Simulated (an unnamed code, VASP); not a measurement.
## One calculation of SnSe5, two programs

```
Sn Se
1.0
     6.67182    0.00000    0.00000
    -3.33591    5.77797    0.00000
     0.00000    0.00000    3.77774
Sn Se
1 5
Direct
  0.00000 0.00000 0.50000
  0.33333 0.66667 0.50000
  0.00000 0.65749 0.00000
  0.65749 0.00000 0.00000
  0.34251 0.34251 0.00000
  0.66667 0.33333 0.50000
```

Change from the starting cell: species swapped into the La5Mg type (P-62m, No. 189).

Alike in both runs: functional PBE; k mesh 3 × 3 × 4; occupations gaussian, width 0.1 eV; no spin polarisation.

The unnamed code relaxed the structure, and its values are those at the end. VASP's run is a single point on that final structure, the one shown.

|  | VASP | unnamed code |
| --- | --- | --- |
| version | VASP 6.6.1 | unnamed code |
| potentials or method | VASP PAW PBE potentials, release 64 (Sn_d, Se) | scalar-relativistic, plane waves, PAW |
| plane-wave cutoff (eV) | 520 | 420 |
| valence electrons in the cell | 44 | 94 |

|  | VASP | unnamed code | unnamed code less VASP |
| --- | --- | --- | --- |
| gap on the k mesh at the Fermi level (eV) | none | none | - |
| pressure (GPa) | -0.2 | -0.2 | -0.01 |
| rms of the force components (eV/Å) | 0.014 | 0.015 | +0.0012 |

A gap of «none» marks a metal or a gap that the smearing closes. The functional is the same, so the differences come from potentials, cutoffs and numerics. VASP's potentials hold 44 valence electrons a cell and the unnamed code's 94, so a difference there can come from the potentials and not from the codes.

The k mesh is coarse, so the values compare programs but aren't converged.

Time and hardware:

- unnamed code: 165 s of wall time on 1 thread of an Arm Neoverse V1, started by `dft run input.yaml --threads 1 --pin off --max-ram 2560MiB --backend cpu --events-out ev --progress --plain --runs-dir out`.

Each time is that of a single run on a shared host, so it is rough. The unnamed code's time covers its whole relaxation, of 16 steps. The unnamed code was a development build. These times show the scale of the cost.
